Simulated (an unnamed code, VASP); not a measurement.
**BAs in VASP and in the unnamed code**

Contents of INCAR:

```
SYSTEM = BAs
  PREC = Accurate
  ENCUT = 500
  EDIFF = 1E-6
  ISMEAR = -1
  SIGMA = 0.1
  LREAL = .FALSE.
  LASPH = .TRUE.
  NELM = 120
  ALGO = Normal
  ISIF = 2
  LWAVE = .FALSE.
  LCHARG = .FALSE.
  GGA = PE
  NBANDS = 11
  GGA_COMPAT = .FALSE.
```

KPOINTS

```
Automatic mesh
0
G
  5 5 5
  0 0 0
```

The input POSCAR:

```
BAs
1.0
    0.0000000000      2.3885000000      2.3885000000
    2.3885000000      0.0000000000      2.3885000000
    2.3885000000      2.3885000000      0.0000000000
B As
1 1
Direct
   -0.0221502347     -0.0042080543     -0.0156506015
    0.2258700791      0.2468835279      0.2357443825
```

Input for the unnamed code:

```yaml
crystal:
  lattice:
    - [0.0, 2.3885, 2.3885]
    - [2.3885, 0.0, 2.3885]
    - [2.3885, 2.3885, 0.0]
  atoms:
    - { symbol: B, position: [-0.022150234700624785, -0.004208054309506168, -0.015650601481923557] }
    - { symbol: As, position: [0.2258700791452409, 0.24688352793109328, 0.23574438250445212] }
basis:
  ecutwfc: 557.833418042754
kpoints:
  mp_grid:
    grid: [5, 5, 5]
hamiltonian:
  xc: pbe
scf:
  occupations:
    method: fermi_dirac
    width: 0.1
output:
  forces: true
```

Alike in both runs: task single point; functional PBE; k mesh 5 × 5 × 5; occupations fermi-dirac, width 0.1 eV; no spin polarisation.

|  | VASP | unnamed code |
| --- | --- | --- |
| version | VASP 6.6.1 | unnamed code |
| potentials or method | VASP PAW PBE potentials, release 64 (B, As), cutoff 500 eV | plane waves, PAW |
| valence electrons in the cell | 8 | 18 |

```csv
,VASP,unnamed code,unnamed code less VASP
rms of the force components (eV/Å),0.063,0.062,-0.0008
```

Atom by atom the forces differ by 0.001 eV/Å (rms over components). VASP's potentials hold 8 valence electrons a cell and the unnamed code's 18, so a difference there can come from the potentials and not from the codes.

The k mesh is coarse, so the values compare programs but aren't converged.
